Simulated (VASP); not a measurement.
A run of VASP 6.6.1 is set up as follows.

File INCAR:

```
SYSTEM = Ni3Bi
ALGO = Normal ; EDIFF = 1E-6
ENCUT = 600 ; GGA = PE
GGA_COMPAT = .False. ; ISIF = 2
ISMEAR = -1 ; LASPH = .True.
LCHARG = .False. ; LREAL = .False.
LWAVE = .False. ; NBANDS = 55
NELM = 120 ; PREC = Accurate
SIGMA = 0.1
```

KPOINTS

```
k-points
0
Gamma
  3 6 6
  0 0 0
```

Contents of POSCAR:

```
Ni3Bi
1.0
    7.6440140000      0.0000000000      0.0000000000
    0.0000000000      3.8220070000      0.0000000000
    0.0000000000      0.0000000000      3.8220070000
Ni Bi
6 2
Direct
    0.0000000000      0.5000000000      0.5000000000
    0.2500000000      0.0000000000      0.5000000000
    0.2500000000      0.5000000000      0.0000000000
    0.5000000000      0.5000000000      0.5000000000
    0.7500000000      0.0000000000      0.5000000000
    0.7500000000      0.5000000000      0.0000000000
    0.0000000000      0.0000000000      0.0000000000
    0.5000000000      0.0000000000      0.0000000000
```

Potentials or basis: VASP PAW PBE potentials, release 64 (Ni, Bi_d).

Run with:

```bash
$ cat potpaw_PBE.64/Ni/POTCAR potpaw_PBE.64/Bi_d/POTCAR > POTCAR
$ mpirun -np 1 vasp_std > vasp.out
```

Predict the pressure.

1.9 GPa.

What does it give for the band gap on the k mesh?

Zero (bands 45 and 46 overlap by 0.61 eV).

Caveat: spin-orbit coupling is left out, which moves the levels of the heavy elements. Spin polarisation is off, so any magnetic state and its effect on volume and gap are missing.

Timing: the PBE single point behind this (8 atoms in its input) took 4 min of wall time on one MPI rank of Intel Xeon 8481C. The host was shared with other jobs, which can slow a run.
